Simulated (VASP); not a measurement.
Input of a VASP 6.6.1 run:

File INCAR:

```
SYSTEM = HfSi
PREC = Accurate
ENCUT = 520
EDIFF = 1E-6
ISMEAR = 0
SIGMA = 0.1
LREAL = .FALSE.
LASPH = .TRUE.
NELM = 60
ALGO = Normal
ISIF = 2
LWAVE = .FALSE.
LCHARG = .FALSE.
GGA = PS
NBANDS = 38
```

File KPOINTS:

```
Automatic mesh
0
G
  6 10 8
  0 0 0
```

File POSCAR:

```
HfSi
1.0
    6.8215622649      0.0000000000      0.0000000000
    0.0000000000      3.7595424718      0.0000000000
    0.0000000000      0.0000000000      5.2018524958
Hf Si
4 4
Direct
    0.6755823858      0.2500000000      0.3735306621
    0.3244176142      0.7500000000      0.6264693379
    0.8244176142      0.7500000000      0.8735306621
    0.1755823858      0.2500000000      0.1264693379
    0.5430517130      0.2500000000      0.8598396415
    0.4569482870      0.7500000000      0.1401603585
    0.9569482870      0.7500000000      0.3598396415
    0.0430517130      0.2500000000      0.6401603585
```

Potentials or basis: VASP PAW PBE potentials, release 64 (Hf_pv, Si).

Launch:

```sh
$ cat potpaw_PBE.64/Hf_pv/POTCAR potpaw_PBE.64/Si/POTCAR > POTCAR
$ mpirun -np 1 vasp_std > vasp.out
```

**Question.** Predict the largest force.

**Answer.** 0.008 eV/Å.

**Question.** Estimate the band gap on the k mesh.

**Answer.** Zero (bands 28 and 29 overlap by 0.40 eV).

Forces in eV/Å, atoms in the order of the input:
```
Hf  -0.001  0.000  0.007
Hf   0.001  0.000 -0.007
Hf   0.001  0.000  0.007
Hf  -0.001  0.000 -0.007
Si  -0.004  0.000  0.006
Si   0.004  0.000 -0.006
Si   0.004  0.000  0.006
Si  -0.004  0.000 -0.006
```

Caveat: the PAW data sets were made with another functional, which shifts forces and pressure a little; spin-orbit coupling is left out, which moves the levels of the heavy elements.

Time and hardware: the PBEsol single point behind this (8 atoms in its input) took 10 min of wall time on one MPI rank of Intel Xeon 8481C. The host was shared with other jobs.
